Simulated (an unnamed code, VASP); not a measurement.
# Ta: VASP beside the unnamed code

```xyz
8
Lattice="-3.3026 -3.3026 3.3026 -3.3026 3.3026 -3.3026 3.3026 -3.3026 -3.3026" Properties=species:S:1:pos:R:3 pbc="T T T"
Ta   -1.6513   -1.6513   -1.5950
Ta    0.0000    0.0000   -3.3026
Ta    0.0000   -3.3026    0.0000
Ta    1.6513   -1.6513   -1.6513
Ta   -3.3026    0.0000    0.0000
Ta   -1.6513    1.6513   -1.6513
Ta   -1.6513   -1.6513    1.6513
Ta    0.0000    0.0000    0.0000
```

Alike in both runs: task single point; functional PBEsol; k mesh 10 × 10 × 10; occupations gaussian, width 0.15 eV; no spin polarisation.

|  | VASP | unnamed code |
| --- | --- | --- |
| version | VASP 6.6.1 | unnamed code |
| potentials or method | VASP PAW PBE potentials, release 64 (Ta_pv) | scalar-relativistic, plane waves, PAW |
| plane-wave cutoff (eV) | 520 | 420 |
| valence electrons in the cell | 88 | 104 |

```csv
,VASP,unnamed code,unnamed code less VASP
gap on the k mesh at the Fermi level (eV),none,none,-
pressure (GPa),-3.6,-3.7,-0.16
rms of the force components (eV/Å),0.130,0.130,-0.0002
```

VASP's potentials were made for PBE, not for PBEsol. Atom by atom the forces differ by 0.000 eV/Å (rms over components). A gap of «none» marks a metal or a gap that the smearing closes. VASP's potentials hold 88 valence electrons a cell and the unnamed code's 104, so a difference there can come from the potentials and not from the codes.

Spin-orbit coupling is off throughout.

Cost of the runs:

|  | VASP | unnamed code |
| --- | --- | --- |
| wall time | not given | 30 s |
| run on | 1 core | 2 threads |
| processor | Intel Xeon 8259CL | Intel Xeon Platinum 8488C (Sapphire Rapids) |
| launch command | `mpirun -np 1 vasp_std > vasp.out` | `dft run input.yaml --threads 2 --pin off --max-ram 5120MiB --backend cpu --events-out ev --progress --plain --runs-dir out` |

Each run was timed once on a shared host, so it is rough. A time includes anything else that the run computed. The unnamed code was a development build.
